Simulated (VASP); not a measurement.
# SnO2 (Cm) in VASP: notebook

The runs below take SnO2 through single point, with LDA.

All numbers are computed with VASP 6.6.1; they aren't measurements. Logs are shortened: lines on timing, memory, paths and dates and some standing lists are left out, and cuts for length are marked.

## 1. The cell of the first run

Symmetry: Cm, No. 8, monoclinic system. The conventional cell has a = 11.000 Å, b = 4.000 Å, c = 4.000 Å, α = 90.00°, β = 111.32°, γ = 90.00°. Sn (site symmetry m) has 6 O at 2.04 to 2.10 Å within 2.7 Å. Within 2.7 Å of Sn (site symmetry m) lie 6 O at 2.06 to 2.09 Å. O (site symmetry m) has 3 Sn at 2.06 to 2.09 Å and 2 O at 2.57 Å within 2.7 Å. Within 2.7 Å of O (site symmetry m) lie 3 Sn at 2.06 to 2.10 Å and 2 O at 2.57 Å. O (site symmetry m) has 3 Sn at 2.04 to 2.09 Å and 2 O at 2.57 Å within 2.7 Å. Within 2.7 Å of O (site symmetry m) lie 3 Sn at 2.06 to 2.07 Å and 2 O at 2.57 Å.

## 2. Single point, LDA (atom 1 (Sn) moved +0.025 Å towards its neighbour atom 2 (Sn) at 3.250 Å)

File INCAR:

```
SYSTEM = SnO2
ALGO = Normal ; EDIFF = 1E-6
ENCUT = 520 ; GGA = CA
ISIF = 2 ; ISMEAR = 0
LASPH = .True. ; LCHARG = .True.
LELF = .True. ; LREAL = .False.
LVHAR = .True. ; LWAVE = .False.
NBANDS = 35 ; NELM = 80
PREC = Accurate ; SIGMA = 0.05
```

File KPOINTS:

```
k-points
0
Gamma
  10 10 10
  0 0 0
```

File POSCAR:

```
SnO2
1.0
   -2.0000686112      2.0000686112      5.1236788559
    2.0000686112     -2.0000686112      5.1236788559
    2.0000686112      2.0000686112     -5.1236788559
Sn O
2 4
Direct
    0.7442309865      0.2480769955      0.4961539910
    0.0000000000      0.0000000000      0.0000000000
    0.7965225900      0.7965225900      0.0000000000
    0.9534774100      0.4534774100      0.5000000000
    0.2034774100      0.2034774100      0.0000000000
    0.5465225900      0.0465225900      0.5000000000
```

Potentials or basis: VASP PAW LDA potentials, release 64 (Sn_d, O).

Command:

```
$ cat potpaw_LDA.64/Sn_d/POTCAR potpaw_LDA.64/O/POTCAR > POTCAR
$ mpirun -np 1 vasp_std > vasp.out
```

OUTCAR:

```text
SYSTEM = SnO2
   EDIFF = 1E-6
   ENCUT = 520
   GGA = CA
   ISIF = 2
   ISMEAR = 0
   LASPH = .True.
   LREAL = .False.
   NELM = 80
   PREC = Accurate

 ion  position               nearest neighbor table
   1  0.744  0.248  0.496-   5 2.04   3 2.06   3 2.06   6 2.07   5 2.07   4 2.10   2 3.23   2 3.24
                             2 3.27   2 3.27
   2  0.000  0.000  0.000-   6 2.06   4 2.06   6 2.06   4 2.06   3 2.09   5 2.09   1 3.23   1 3.24
                             1 3.27   1 3.27
   3  0.797  0.797  0.000-   1 2.06   1 2.06   2 2.09
   4  0.953  0.453  0.500-   2 2.06   2 2.06   1 2.10
   5  0.203  0.203  0.000-   1 2.04   1 2.07   2 2.09
   6  0.547  0.047  0.500-   2 2.06   2 2.06   1 2.07

  LATTYP: Found a body centered tetragonal cell.
 ALAT       =     4.0001372224
 C/A-ratio  =     2.5617515455

  Lattice vectors:

 A1 = (  -2.0000686112,   2.0000686112,   5.1236788559)
 A2 = (   2.0000686112,  -2.0000686112,   5.1236788559)
 A3 = (   2.0000686112,   2.0000686112,  -5.1236788559)

Analysis of symmetry for initial positions (statically):
=====================================================================
 Subroutine PRICEL returns:
 Original cell was already a primitive cell.

 Routine SETGRP: Setting up the symmetry group for a
 body centered tetragonal supercell.

 Subroutine GETGRP returns: Found  2 space group operations
 (whereof  2 operations were pure point group operations)
 out of a pool of 16 trial point group operations.

The static configuration has the point symmetry C_1h.

Analysis of symmetry for dynamics (positions and initial velocities):
=====================================================================
 Subroutine PRICEL returns:
 Original cell was already a primitive cell.

 Routine SETGRP: Setting up the symmetry group for a
 body centered tetragonal supercell.

 Subroutine GETGRP returns: Found  2 space group operations
 (whereof  2 operations were pure point group operations)
 out of a pool of 16 trial point group operations.

The dynamic configuration has the point symmetry C_1h.

 Subroutine INISYM returns: Found  2 space group operations
 (whereof  2 operations are pure point group operations),
 and found     1 'primitive' translations

----------------------------------------------------------------------------------------

                                     Primitive cell

  volume of cell :      81.9845

  direct lattice vectors                    reciprocal lattice vectors
    -2.000068611  2.000068611  5.123678856     0.000000000  0.249991424  0.097586132
     2.000068611 -2.000068611  5.123678856     0.249991424  0.000000000  0.097586132
     2.000068611  2.000068611 -5.123678856     0.249991424  0.249991424  0.000000000

  length of vectors
     5.852574982  5.852574982  5.852574982     0.268363122  0.268363122  0.353541262

  position of ions in fractional coordinates (direct lattice)
     0.744230986  0.248076995  0.496153991
     0.000000000  0.000000000  0.000000000
     0.796522590  0.796522590  0.000000000
     0.953477410  0.453477410  0.500000000
     0.203477410  0.203477410  0.000000000
     0.546522590  0.046522590  0.500000000

  ion indices of the primitive-cell ions
   primitive index   ion index
                 1           1
                 2           2
                 3           3
                 4           4
                 5           5
                 6           6

----------------------------------------------------------------------------------------

 KPOINTS: k-points

Automatic generation of k-mesh.
 Grid dimensions read from file:
 generate k-points for:   10   10   10

 Generating k-lattice:

  Cartesian coordinates                     Fractional coordinates (reciprocal lattice)
     0.000000000  0.024999142  0.009758613     0.100000000  0.000000000  0.000000000
     0.024999142  0.000000000  0.009758613     0.000000000  0.100000000  0.000000000
     0.024999142  0.024999142  0.000000000     0.000000000  0.000000000  0.100000000

  Length of vectors
     0.026836312  0.026836312  0.035354126

  Shift w.r.t. Gamma in fractional coordinates (k-lattice)
     0.000000000  0.000000000  0.000000000

 Subroutine IBZKPT returns following result:
 ===========================================

 Found    282 irreducible k-points:

 Following reciprocal coordinates:
            Coordinates               Weight
  0.000000  0.000000  0.000000      1.000000
  0.100000  0.000000 -0.000000      2.000000
  0.000000  0.100000 -0.000000      4.000000
  0.000000  0.100000 -0.100000      2.000000
  0.200000  0.000000 -0.000000      2.000000
  0.000000  0.200000 -0.000000      4.000000
[... 16 lines left out ...]
  0.300000  0.100000 -0.000000      4.000000
  0.000000  0.400000 -0.100000      4.000000
 [... further k-points ...]
   k-points           NKPTS =    282   k-points in BZ     NKDIM =    282   number of bands    NBANDS=     35
   number of dos      NEDOS =    301   number of ions     NIONS =      6
   total plane-waves  NPLWV = 110592
   dimension x,y,z NGX =    48 NGY =   48 NGZ =   48
   dimension x,y,z NGXF=    96 NGYF=   96 NGZF=   96
   ions per type =               2   4
   NGX,Y,Z   is equivalent  to a cutoff of  13.63, 13.63, 13.63 a.u.
   NGXF,Y,Z  is equivalent  to a cutoff of  27.27, 27.27, 27.27 a.u.
 SYSTEM =  SnO2
   PREC   = accura    normal or accurate (medium, high low for compatibility)
   ISTART =      0    job   : 0-new  1-cont  2-samecut
   ICHARG =      2    charge: 1-file 2-atom 10-const
   ISPIN  =      1    spin polarized calculation?
   LNONCOLLINEAR =      F non collinear calculations
   LSORBIT =      F    spin-orbit coupling
   LASPH  =      T    aspherical Exc in radial PAW
   ENCUT  =  520.0 eV  38.22 Ry    6.18 a.u.  10.88 10.88 10.88*2*pi/ulx,y,z
   NELM   =     80;   NELMIN=  2; NELMDL= -5     # of ELM steps
   EDIFF  = 0.1E-05   stopping-criterion for ELM
   LREAL  =      F    real-space projection
   EDIFFG = 0.1E-04   stopping-criterion for IOM
   NSW    =      0    number of steps for IOM
   IBRION =     -1    ionic relax: 0-MD 1-quasi-New 2-CG
   NFREE  =      0    steps in history (QN), initial steepest desc. (CG)
   ISIF   =      2    stress and relaxation
   ISYM   =      2    0-nonsym 1-usesym 2-fastsym
   POTIM  = 0.5000    time-step for ionic-motion
   TEBEG  =    0.0;   TEEND  =   0.0 temperature during run
   PSTRESS=    0.0 pullay stress
   NELECT =      52.0000    total number of electrons
   NUPDOWN=      -1.0000    fix difference up-down
   EMIN   =  10.00;   EMAX   =-10.00  energy-range for DOS
   EFERMI =   0.00;   METHOD = LEGACY
   ISMEAR =     0;   SIGMA  =   0.05  broadening in eV -4-tet -1-fermi 0-gaus
   EFERMI_NEDOS =   21; number of points for ismear=-14 and -15
   IALGO  =     38    algorithm
   IMIX   =      4    mixing-type and parameters
     AMIX     =   0.40;   BMIX     =  1.00
     AMIX_MAG =   1.60;   BMIX_MAG =  1.00
  volume/ion in A,a.u.               =      13.66        92.21
  Fermi-wavevector in a.u.,A,eV,Ry     =   1.406583  2.658057 26.918799  1.978476
  Thomas-Fermi vector in A             =   2.528929
   LORBIT       =      0    0 simple, 1 ext, 2 COOP (PROOUT), +10 PAW based schemes
   GGA     = CA    functional components
   LHFCALC =     F    Hartree Fock is set to
   AEXX    =    0.0000 exact exchange contribution
   IVDW    =     0    specifies the selected vdW correction
   LEPSILON=     F    determine dielectric tensor
   LRPA    =     F    only Hartree local field effects (RPA)
 non-spin polarized calculation
 Gauss-broadening in eV      SIGMA  =   0.05
  energy-cutoff  :      520.00
  volume of cell :       81.98
 maximum number of plane-waves:      2244
 NGX is ok and might be reduce to    48

 number of electron      52.0000004 magnetization

 Free energy of the ion-electron system (eV)
  ---------------------------------------------------
  ext. energy  EPLUGINS =         0.00000000
  ---------------------------------------------------
  free energy    TOTEN  =       -41.71770092 eV

  energy without entropy =      -41.71770092  energy(sigma->0) =      -41.71770092

 E-fermi :   4.0515     XC(G=0): -10.8687

 val. band max:        3.7510114157   @ k =  -0.4000   0.4000   0.0000
 cond. band min:       5.2715661678   @ k =   0.0000   0.0000   0.0000
 fundamental gap:      1.5205547521
 Fermi energy:         4.0515360411

 k-point     1 :       0.0000    0.0000    0.0000
  band No.  band energies     occupation
      1     -16.5547      2.00000
      2     -16.5316      2.00000
      3     -16.3946      2.00000
      4     -15.8551      2.00000
      5     -15.7631      2.00000
      6     -15.7476      2.00000
[... 27 lines left out ...]
     34      15.8802      0.00000
     35      15.9011      0.00000

 k-point     2 :       0.1000    0.0000   -0.0000
  band No.  band energies     occupation
      1     -16.5722      2.00000
      2     -16.4723      2.00000
      3     -16.3884      2.00000
      4     -15.8586      2.00000
      5     -15.7608      2.00000
      6     -15.7504      2.00000
[... 27 lines left out ...]
     34      15.3865      0.00000
     35      15.6975      0.00000

 k-point     3 :       0.0000    0.1000   -0.0000
  band No.  band energies     occupation
      1     -16.5787      2.00000
      2     -16.4834      2.00000
      3     -16.3737      2.00000
      4     -15.8584      2.00000
      5     -15.7654      2.00000
      6     -15.7456      2.00000
[... 27 lines left out ...]
     34      15.3984      0.00000
     35      15.7153      0.00000

 k-point     4 :       0.0000    0.1000   -0.1000
  band No.  band energies     occupation
      1     -16.5702      2.00000
      2     -16.4745      2.00000
      3     -16.3873      2.00000
      4     -15.8600      2.00000
      5     -15.7601      2.00000
      6     -15.7501      2.00000
[... 27 lines left out ...]
     34      15.3858      0.00000
     35      15.6994      0.00000

 k-point     5 :       0.2000    0.0000   -0.0000
  band No.  band energies     occupation
      1     -16.5711      2.00000
      2     -16.3892      2.00000
      3     -16.3440      2.00000
      4     -15.8687      2.00000
      5     -15.7572      2.00000
      6     -15.7545      2.00000
[... 638 lines left out ...]
 k-point    22 :       0.3000    0.0000   -0.2000
  band No.  band energies     occupation
      1     -16.5952      2.00000
      2     -16.4054      2.00000
      3     -16.2773      2.00000
      4     -15.8408      2.00000
      5     -15.7771      2.00000
      6     -15.7445      2.00000
[... 27 lines left out ...]
     34      15.1739      0.00000
     35      15.3679      0.00000

 k-point    23 :       0.3000    0.1000   -0.0000
  band No.  band energies     occupation
      1     -16.5591      2.00000
      2     -16.3569      2.00000
      3     -16.1912      2.00000
      4     -15.8454      2.00000
      5     -15.7794      2.00000
      6     -15.7413      2.00000
[... 27 lines left out ...]
     34      15.0669      0.00000
     35      15.3722      0.00000

 k-point    24 :       0.0000    0.4000   -0.1000
  band No.  band energies     occupation
      1     -16.5847      2.00000
      2     -16.3772      2.00000
      3     -16.1636      2.00000
      4     -15.8459      2.00000
      5     -15.7850      2.00000
      6     -15.7357      2.00000
[... 27 lines left out ...]
     34      15.0717      0.00000
     35      15.3837      0.00000

 [... further k-points ...]

------------------------ aborting loop because EDIFF is reached ----------------------------------------

  FORCE on cell =-STRESS in cart. coord.  units (eV):
  Direction    XX          YY          ZZ          XY          YZ          ZX
  --------------------------------------------------------------------------------------
  -------------------------------------------------------------------------------------
  Total       -1.8367389     -0.9638448     -1.8538008      0.0000000      0.1662310      0.0000000
  in kB      -35.8943698    -18.8358833    -36.2278006      0.0000000      3.2485596      0.0000000
  external PRESSURE =     -30.3193512 kB  Pullay stress =       0.0000000 kB

 VOLUME and BASIS-vectors are now :
 -----------------------------------------------------------------------------
  energy-cutoff  :      520.00
  volume of cell :       81.98
      direct lattice vectors                 reciprocal lattice vectors
    -2.000068611  2.000068611  5.123678856     0.000000000  0.249991424  0.097586132
     2.000068611 -2.000068611  5.123678856     0.249991424  0.000000000  0.097586132
     2.000068611  2.000068611 -5.123678856     0.249991424  0.249991424  0.000000000

 POSITION                                       TOTAL-FORCE (eV/Angst)
 -----------------------------------------------------------------------------------
     -0.00000      1.98468      2.54213        -0.000000      0.264954      0.509772
      0.00000      0.00000      0.00000         0.000000     -0.012857     -0.176742
      0.00000      0.00000      8.16225         0.000000     -0.008792      0.099615
      0.00000      2.00007      4.64695         0.000000     -0.010999     -0.255220
      0.00000      0.00000      2.08511        -0.000000     -0.228161     -0.217313
      0.00000      2.00007      0.47673         0.000000     -0.004146      0.039888
 -----------------------------------------------------------------------------------
    total drift:                                0.000000     -0.000034      0.000121

  FREE ENERGIE OF THE ION-ELECTRON SYSTEM (eV)
  ---------------------------------------------------
  free  energy   TOTEN  =       -41.7177009157 eV

  energy  without entropy=      -41.7177009157  energy(sigma->0) =      -41.71770092
```

Run time: 20 min. Hardware: 1 thread of Intel Xeon Platinum 8488C (Sapphire Rapids), shared host; peak memory 0.72 GiB.

What came out:

```
Free energy            : -41.7177 eV
Pressure               : -3.0 GPa
Largest force          : 0.575 eV/Å
Band gap on the k mesh : 1.52 eV (least direct gap 1.87 eV)
```

Forces in eV/Å, atoms in the order of the input:
```
Sn   0.000  0.265  0.510
Sn   0.000 -0.013 -0.177
O    0.000 -0.009  0.100
O    0.000 -0.011 -0.255
O    0.000 -0.228 -0.217
O    0.000 -0.004  0.040
```

Caveat: the cell differs from its parent crystal (atom 1 (Sn) moved +0.025 Å towards its neighbour atom 2 (Sn) at 3.250 Å); the cell stands under tension; spin-orbit coupling is left out, which moves the levels of the heavy elements. A k mesh can miss the band edges.

## 3. Single point, LDA (atom 1 (Sn) moved -0.050 Å towards its neighbour atom 2 (Sn) at 3.250 Å)

File INCAR:

```
SYSTEM = SnO2
PREC = Accurate ; ENCUT = 520
EDIFF = 1E-6 ; ISMEAR = 0
SIGMA = 0.05 ; LREAL = .FALSE.
LASPH = .TRUE. ; NELM = 60
ALGO = Normal ; ISIF = 2
LWAVE = .FALSE. ; LCHARG = .FALSE.
GGA = CA ; NBANDS = 35
```

File KPOINTS:

```
regular mesh
0
G
  10 10 10
  0 0 0
```

POSCAR: that of step 2 with these lines changed.

```diff
@@ -8,3 +8,3 @@
 Direct
-    0.7442309865      0.2480769955      0.4961539910
+    0.7615380269      0.2538460090      0.5076920180
     0.0000000000      0.0000000000      0.0000000000
```

Potentials or basis: VASP PAW LDA potentials, release 64 (Sn_d, O).

Command:

```
$ cat potpaw_LDA.64/Sn_d/POTCAR potpaw_LDA.64/O/POTCAR > POTCAR
$ mpirun -np 1 vasp_std > vasp.out
```

OUTCAR:

```text
SYSTEM = SnO2
   PREC = Accurate
   ENCUT = 520
   EDIFF = 1E-6
   ISMEAR = 0
   LREAL = .FALSE.
   LASPH = .TRUE.
   NELM = 60
   ISIF = 2
   GGA = CA

 ion  position               nearest neighbor table
   1  0.762  0.254  0.508-   5 2.04   4 2.05   3 2.05   3 2.05   5 2.10   6 2.12   2 3.22   2 3.22
                             2 3.26   2 3.30
   2  0.000  0.000  0.000-   6 2.06   4 2.06   6 2.06   4 2.06   3 2.09   5 2.09   1 3.22   1 3.22
                             1 3.26   1 3.30
   3  0.797  0.797  0.000-   1 2.05   1 2.05   2 2.09
   4  0.953  0.453  0.500-   1 2.05   2 2.06   2 2.06
   5  0.203  0.203  0.000-   1 2.04   2 2.09   1 2.10
   6  0.547  0.047  0.500-   2 2.06   2 2.06   1 2.12
[... 1121 lines left out ...]
  Total       -0.5686200     -2.1658579     -1.7385331      0.0000000     -0.3509689      0.0000000
  in kB      -11.1122255    -42.3261583    -33.9751876      0.0000000     -6.8587906      0.0000000
  external PRESSURE =     -29.1378571 kB  Pullay stress =       0.0000000 kB

 VOLUME and BASIS-vectors are now :
 -----------------------------------------------------------------------------
  energy-cutoff  :      520.00
  volume of cell :       81.98
      direct lattice vectors                 reciprocal lattice vectors
    -2.000068611  2.000068611  5.123678856     0.000000000  0.249991424  0.097586132
     2.000068611 -2.000068611  5.123678856     0.249991424  0.000000000  0.097586132
     2.000068611  2.000068611 -5.123678856     0.249991424  0.249991424  0.000000000

 POSITION                                       TOTAL-FORCE (eV/Angst)
 -----------------------------------------------------------------------------------
      0.00000      2.03084      2.60125        -0.000000     -0.466475     -0.997043
      0.00000      0.00000      0.00000         0.000000      0.014825      0.348140
      0.00000      0.00000      8.16225         0.000000      0.013467      0.267050
      0.00000      2.00007      4.64695         0.000000      0.017091      0.101207
      0.00000      0.00000      2.08511        -0.000000      0.408873     -0.052946
      0.00000      2.00007      0.47673         0.000000      0.012219      0.333591
 -----------------------------------------------------------------------------------
    total drift:                               -0.000000     -0.000027      0.000188

  FREE ENERGIE OF THE ION-ELECTRON SYSTEM (eV)
  ---------------------------------------------------
  free  energy   TOTEN  =       -41.6976087764 eV

  energy  without entropy=      -41.6976087764  energy(sigma->0) =      -41.69760878
```

OSZICAR:

```text
N       E                     dE             d eps       ncg     rms          rms(c)
DAV:   1     0.646162516548E+03    0.64616E+03   -0.25491E+04 21354   0.224E+03
DAV:   2     0.582371251932E+02   -0.58793E+03   -0.55388E+03 21471   0.605E+02
DAV:   3    -0.424071603167E+02   -0.10064E+03   -0.98740E+02 21394   0.211E+02
DAV:   4    -0.478715124679E+02   -0.54644E+01   -0.54230E+01 24725   0.540E+01
DAV:   5    -0.480212697376E+02   -0.14976E+00   -0.14951E+00 24271   0.938E+00    0.158E+01
DAV:   6    -0.417513679613E+02    0.62699E+01   -0.18156E+01 31942   0.677E+01    0.628E+00
DAV:   7    -0.417938019791E+02   -0.42434E-01   -0.22021E+00 21651   0.824E+00    0.323E+00
DAV:   8    -0.417147579193E+02    0.79044E-01   -0.27041E-01 30493   0.461E+00    0.776E-01
DAV:   9    -0.416973249479E+02    0.17433E-01   -0.46095E-02 31786   0.337E+00    0.136E-01
DAV:  10    -0.416975582856E+02   -0.23334E-03   -0.41115E-03 24419   0.499E-01    0.757E-02
DAV:  11    -0.416976129036E+02   -0.54618E-04   -0.33511E-04 26558   0.120E-01    0.241E-02
DAV:  12    -0.416976083630E+02    0.45406E-05   -0.33631E-05 29169   0.588E-02    0.803E-03
DAV:  13    -0.416976095616E+02   -0.11986E-05   -0.45352E-06 23545   0.178E-02    0.622E-03
DAV:  14    -0.416976087764E+02    0.78516E-06   -0.13593E-06 14303   0.178E-02
   1 F= -.41697609E+02 E0= -.41697609E+02  d E =-.563265E-21
```

It took 47 min on 1 thread of Intel Xeon 8259CL, shared host; peak memory 0.72 GiB.

What came out:

```yaml
Free_energy: -41.6976 eV
Pressure: -2.9 GPa
Largest_force: 1.101 eV/Å
Band_gap_on_the_k_mesh: 1.52 eV (least direct gap 1.83 eV)
```

Forces on the atoms (eV/Å):
```
Sn   0.000 -0.466 -0.997
Sn   0.000  0.015  0.348
O    0.000  0.013  0.267
O    0.000  0.017  0.101
O    0.000  0.409 -0.053
O    0.000  0.012  0.334
```

Stress tensor (GPa, compression positive):
```
-1.11  0.00  0.00
 0.00 -4.23 -0.69
 0.00 -0.69 -3.40
```

Caveat: the cell differs from its parent crystal (atom 1 (Sn) moved -0.050 Å towards its neighbour atom 2 (Sn) at 3.250 Å); spin-orbit coupling is left out, which moves the levels of the heavy elements; forces of over 1 eV/Å act on the atoms, so gaps and moduli don't describe the material at rest.
